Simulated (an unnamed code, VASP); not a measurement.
# Two plane-wave programs on Al3GaN4

```
Al Ga N
1.0
     3.14201    0.00000    0.00000
     0.00000    3.14201    0.00000
     0.00000    0.00000    8.85999
Al Ga N
3 1 4
Cartesian
  1.5710 1.5710 2.2520
  0.0000 0.0000 4.4300
  1.5710 1.5710 6.6080
  0.0000 0.0000 0.0000
  1.5710 0.0000 1.1765
  0.0000 1.5710 3.3400
  1.5710 0.0000 5.5200
  0.0000 1.5710 7.6835
```

Alike in both runs: task relaxation of cell and atoms; functional PBE; k mesh 8 × 8 × 4; no spin polarisation.

```csv
,VASP,unnamed code
version,VASP 6.6.1,unnamed code
potentials or method,"VASP PAW PBE potentials, release 64 (Al, Ga_d, N)","scalar-relativistic, plane waves, PAW"
plane-wave cutoff (eV),600,420
occupations,"gaussian, width 0.01 eV",fixed
valence electrons in the cell,42,42
```

|  | VASP | unnamed code | unnamed code less VASP |
| --- | --- | --- | --- |
| gap on the k mesh at the Fermi level, each at its own relaxed structure (eV) | 3.23 | 3.21 | -0.020 |
| relaxed volume (Å³/atom) | 10.92 | 10.93 | +0.018 |
| relaxed length of the cell vector where the two differ most in proportion (Å) | 8.856 | 8.861 | +0.0048 |

How long it took:

|  | VASP | unnamed code |
| --- | --- | --- |
| wall time | not given | 3 s |
| run on | 1 core | 4 threads |
| processor | virtual AMD Turin | AMD EPYC 9R45 (Zen 5) |
| launch command | `mpirun -np 1 vasp_std > vasp.out` | `dft run input.yaml --threads 4 --pin off --max-ram 8192MiB --backend cpu --events-out ev --progress --plain --runs-dir out` |

Each time is that of a single run on a host shared with other jobs, which can slow it. The unnamed code's time covers its whole relaxation, of 3 steps. The unnamed code was a development build. These times show the scale of the cost.
